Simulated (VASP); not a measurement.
# LiMg3 (P-6m2) in VASP: single point with LDA

Aim: the single point of LiMg3 with LDA.

Everything below comes from runs of VASP 6.6.1. Logs are shortened: lines on timing, memory, paths and dates and some standing lists are left out, and cuts for length are marked.

### 1 The cell of the first run

Symmetry: P-6m2, No. 187, hexagonal system. The conventional cell has a = 3.146 Å, b = 3.146 Å, c = 10.122 Å, α = 90.00°, β = 90.00°, γ = 120.00°. Within 4.0 Å of Li (site symmetry -6m2) lie 6 Mg at 3.05 Å and 6 Li at 3.15 Å. Within 4.1 Å of Mg (site symmetry -6m2) lie 12 Mg at 3.15 to 3.18 Å. Mg (site symmetry 3m) has 3 Li at 3.05 Å and 9 Mg at 3.15 to 3.18 Å within 4.0 Å.

### 2 Single point, LDA

Contents of POSCAR:

```
LiMg3
1.0
    3.1461740000      0.0000000000      0.0000000000
   -1.5730870000      2.7246666087      0.0000000000
    0.0000000000      0.0000000000     10.1216000000
Li Mg
1 3
Direct
    0.6666670000      0.3333330000      0.5000000000
    0.6666670000      0.3333330000      0.0000000000
    0.0000000000      0.0000000000      0.7425650000
    0.0000000000      0.0000000000      0.2574350000
```

Contents of INCAR.step1:

```
PREC = Accurate
ENCUT = 650
EDIFF = 1E-6
ISMEAR = 0
SIGMA = 0.05
LREAL = False
LASPH = True
NELM = 120
ALGO = Normal
ISIF = 2
LWAVE = False
LCHARG = True
GGA = CA
NBANDS = 12
GGA_COMPAT = False
NEDOS = 2001
LORBIT = 11
```

Contents of KPOINTS.step1:

```
Automatic mesh
0
Gamma
  9 9 3
```

Contents of INCAR.step2:

```
PREC = Accurate
ENCUT = 650
EDIFF = 1E-6
ISMEAR = -5
SIGMA = 0.05
LREAL = False
LASPH = True
NELM = 120
ALGO = Normal
ISIF = 2
LWAVE = False
LCHARG = False
GGA = CA
LORBIT = 10
NBANDS = 12
NEDOS = 1001
ICHARG = 11
GGA_COMPAT = False
```

Contents of KPOINTS.step2:

```
Automatic mesh
0
Gamma
  14 14 5
```

Potentials or basis: VASP PAW LDA potentials, release 64 (Li_sv, Mg).

Command:

```bash
$ cat potpaw_LDA.64/Li_sv/POTCAR potpaw_LDA.64/Mg/POTCAR > POTCAR
$ cp INCAR.step1 INCAR
$ cp KPOINTS.step1 KPOINTS
$ mpirun -np 1 vasp_std > vasp.out
$ cp INCAR.step2 INCAR
$ cp KPOINTS.step2 KPOINTS
$ mpirun -np 1 vasp_std > vasp.out
```

OUTCAR:

```text
PREC = Accurate
   ENCUT = 650
   EDIFF = 1E-6
   ISMEAR = -5
   LREAL = False
   LASPH = True
   NELM = 120
   ISIF = 2
   GGA = CA
   LORBIT = 10
   ICHARG = 11

 ion  position               nearest neighbor table
   1  0.667  0.333  0.500-   3 3.05   4 3.05   3 3.05   4 3.05   3 3.05   4 3.05
   2  0.667  0.333  0.000-   3 3.18   4 3.18   3 3.18   4 3.18   3 3.18   4 3.18
   3  0.000  0.000  0.743-   1 3.05   1 3.05   1 3.05   2 3.18   2 3.18   2 3.18
   4  0.000  0.000  0.257-   1 3.05   1 3.05   1 3.05   2 3.18   2 3.18   2 3.18

  LATTYP: Found a hexagonal cell.
 ALAT       =     3.1461740000
 C/A-ratio  =     3.2171138659

  Lattice vectors:

 A1 = (   3.1461740000,   0.0000000000,   0.0000000000)
 A2 = (  -1.5730870000,   2.7246666087,   0.0000000000)
 A3 = (   0.0000000000,   0.0000000000,  10.1216000000)

Analysis of symmetry for initial positions (statically):
=====================================================================
 Subroutine PRICEL returns:
 Original cell was already a primitive cell.

 Routine SETGRP: Setting up the symmetry group for a
 hexagonal supercell.

 Subroutine GETGRP returns: Found 12 space group operations
 (whereof 12 operations were pure point group operations)
 out of a pool of 24 trial point group operations.

The static configuration has the point symmetry D_3h.

Analysis of symmetry for dynamics (positions and initial velocities):
=====================================================================
 Subroutine PRICEL returns:
 Original cell was already a primitive cell.

 Routine SETGRP: Setting up the symmetry group for a
 hexagonal supercell.

 Subroutine GETGRP returns: Found 12 space group operations
 (whereof 12 operations were pure point group operations)
 out of a pool of 24 trial point group operations.

The dynamic configuration has the point symmetry D_3h.

 Subroutine INISYM returns: Found 12 space group operations
 (whereof 12 operations are pure point group operations),
 and found     1 'primitive' translations

----------------------------------------------------------------------------------------

                                     Primitive cell

  volume of cell :      86.7651

  direct lattice vectors                    reciprocal lattice vectors
     3.146174000  0.000000000  0.000000000     0.317846375  0.183508690  0.000000000
    -1.573087000  2.724666609  0.000000000     0.000000000  0.367017380  0.000000000
[... 107 lines left out ...]
   EFERMI_NEDOS =   21; number of points for ismear=-14 and -15
   IALGO  =     38    algorithm
   IMIX   =      4    mixing-type and parameters
     AMIX     =   0.40;   BMIX     =  1.00
     AMIX_MAG =   1.60;   BMIX_MAG =  1.00
  volume/ion in A,a.u.               =      21.69       146.38
  Fermi-wavevector in a.u.,A,eV,Ry     =   0.769202  1.453582  8.050189  0.591672
  Thomas-Fermi vector in A             =   1.870140
   LORBIT       =     10    0 simple, 1 ext, 2 COOP (PROOUT), +10 PAW based schemes
   GGA     = CA    functional components
   LHFCALC =     F    Hartree Fock is set to
   AEXX    =    0.0000 exact exchange contribution
   IVDW    =     0    specifies the selected vdW correction
   LEPSILON=     F    determine dielectric tensor
   LRPA    =     F    only Hartree local field effects (RPA)
 non-spin polarized calculation
 Fermi weights with tetrahedron method with Bloechl corrections
  energy-cutoff  :      650.00
  volume of cell :       86.77
 maximum number of plane-waves:      3318
 NGX is ok and might be reduce to    28

 number of electron       8.9999998 magnetization

 Free energy of the ion-electron system (eV)
  ---------------------------------------------------
  ext. energy  EPLUGINS =         0.00000000
  ---------------------------------------------------
  free energy    TOTEN  =        -7.59740879 eV

  energy without entropy =       -7.59740879  energy(sigma->0) =       -7.59740879

 E-fermi :   2.1109     XC(G=0):  -8.4219

 val. band max:        2.1487221776   @ k =   0.2143   0.0714   0.0000
 cond. band min:       1.9890509989   @ k =   0.5000  -0.0000   0.0000
 fundamental gap:     -0.1596711787
 Fermi energy:         2.1109216805

 k-point     1 :       0.0000    0.0000    0.0000
  band No.  band energies     occupation
      1     -43.4112      2.00000
      2      -4.5238      2.00000
      3      -3.3130      2.00000
      4      -2.0798      2.00000
      5       0.9081      2.00000
      6       2.1981      0.00000
      7       7.7407      0.00000
      8       8.5690      0.00000
      9      13.2309      0.00000
     10      13.2309      0.00000
     11      13.7370      0.00000
     12      13.7376      0.00000
[... 331 lines left out ...]
 k-point    24 :       0.3571    0.2857    0.0000
  band No.  band energies     occupation
      1     -43.4001      2.00000
      2       1.4408      2.00000
      3       1.5699      2.00000
      4       2.3161      0.28293
      5       2.7592      0.00000
      6       2.9993      0.00000
      7       3.0194      0.00000
      8       3.7080      0.00000
      9       4.4793      0.00000
     10       5.3946      0.00000
     11       6.4245      0.00000
     12       7.0289      0.00000

 [... further k-points ...]
[... 5 lines left out ...]
  --------------------------------------------------------------------------------------
  -------------------------------------------------------------------------------------
  Total       -0.8274239     -0.8274239     -1.1670844      0.0000000     -0.0000000      0.0000000
  in kB      -15.2789447    -15.2789447    -21.5510072      0.0000000     -0.0000000      0.0000000
  external PRESSURE =     -17.3696322 kB  Pullay stress =       0.0000000 kB

 VOLUME and BASIS-vectors are now :
 -----------------------------------------------------------------------------
  energy-cutoff  :      650.00
  volume of cell :       86.77
      direct lattice vectors                 reciprocal lattice vectors
     3.146174000  0.000000000  0.000000000     0.317846375  0.183508690  0.000000000
    -1.573087000  2.724666609  0.000000000     0.000000000  0.367017380  0.000000000
     0.000000000  0.000000000 10.121600000     0.000000000  0.000000000  0.098798609

 POSITION                                       TOTAL-FORCE (eV/Angst)
 -----------------------------------------------------------------------------------
      1.57309      0.90822      5.06080         0.000000      0.000000      0.000000
      1.57309      0.90822      0.00000        -0.000000     -0.000000      0.000000
      0.00000      0.00000      7.51595        -0.000000     -0.000000      0.023091
      0.00000      0.00000      2.60565        -0.000000     -0.000000     -0.023091
 -----------------------------------------------------------------------------------
    total drift:                               -0.000753      0.000435      0.000000

  FREE ENERGIE OF THE ION-ELECTRON SYSTEM (eV)
  ---------------------------------------------------
  free  energy   TOTEN  =        -7.5974087931 eV

  energy  without entropy=       -7.5974087931  energy(sigma->0) =       -7.59740879

 total charge

# of ion       s       p       d       tot
------------------------------------------
    1        2.025   0.063   0.000   2.087
    2        0.218   0.137   0.011   0.367
    3        0.223   0.133   0.010   0.365
    4        0.223   0.133   0.010   0.365
--------------------------------------------------
tot          2.688   0.465   0.031   3.184
```

OUTCAR.step1:

```text
PREC = Accurate
   ENCUT = 650
   EDIFF = 1E-6
   ISMEAR = 0
   LREAL = False
   LASPH = True
   NELM = 120
   ISIF = 2
   GGA = CA
[... 589 lines left out ...]
    total drift:                               -0.000752      0.000434      0.000000

  FREE ENERGIE OF THE ION-ELECTRON SYSTEM (eV)
  ---------------------------------------------------
  free  energy   TOTEN  =        -7.5801393627 eV

  energy  without entropy=       -7.5766227177  energy(sigma->0) =       -7.57838104

 total charge

# of ion       s       p       d       tot
------------------------------------------
    1        2.024   0.063   0.000   2.087
    2        0.218   0.138   0.012   0.367
    3        0.222   0.133   0.010   0.365
    4        0.222   0.133   0.010   0.365
--------------------------------------------------
tot          2.686   0.466   0.031   3.184
```

OSZICAR.step1:

```text
N       E                     dE             d eps       ncg     rms          rms(c)
DAV:   1     0.140957010664E+02    0.14096E+02   -0.35754E+03   576   0.665E+02
DAV:   2    -0.512411107048E+01   -0.19220E+02   -0.18788E+02   716   0.111E+02
DAV:   3    -0.781683859542E+01   -0.26927E+01   -0.26743E+01  1056   0.223E+01
DAV:   4    -0.788886799879E+01   -0.72029E-01   -0.71994E-01   716   0.545E+00
DAV:   5    -0.789041393143E+01   -0.15459E-02   -0.15459E-02   788   0.746E-01    0.162E+00
DAV:   6    -0.760757851051E+01    0.28284E+00   -0.21273E+00   684   0.301E+00    0.856E-01
DAV:   7    -0.758979073596E+01    0.17788E-01   -0.33601E-02   704   0.586E-01    0.533E-01
DAV:   8    -0.758070868599E+01    0.90820E-02   -0.12538E-02   760   0.400E-01    0.100E-01
DAV:   9    -0.758014899259E+01    0.55969E-03   -0.17257E-03   652   0.172E-01    0.153E-02
DAV:  10    -0.758014079332E+01    0.81993E-05   -0.97892E-05   732   0.403E-02    0.931E-03
DAV:  11    -0.758013941020E+01    0.13831E-05   -0.49577E-06   688   0.117E-02    0.108E-03
DAV:  12    -0.758013936265E+01    0.47542E-07   -0.19468E-07   416   0.261E-03
   1 F= -.75801394E+01 E0= -.75783810E+01  d E =-.351664E-02
```

It took 95 s on 1 thread of Intel Xeon 8481C, shared host; peak memory 0.26 GiB.

Results:

| Item | Value |
| --- | --- |
| Valence electrons inside the program's atomic spheres | Li 2.09; Mg 0.37, 0.36 (each value once) |
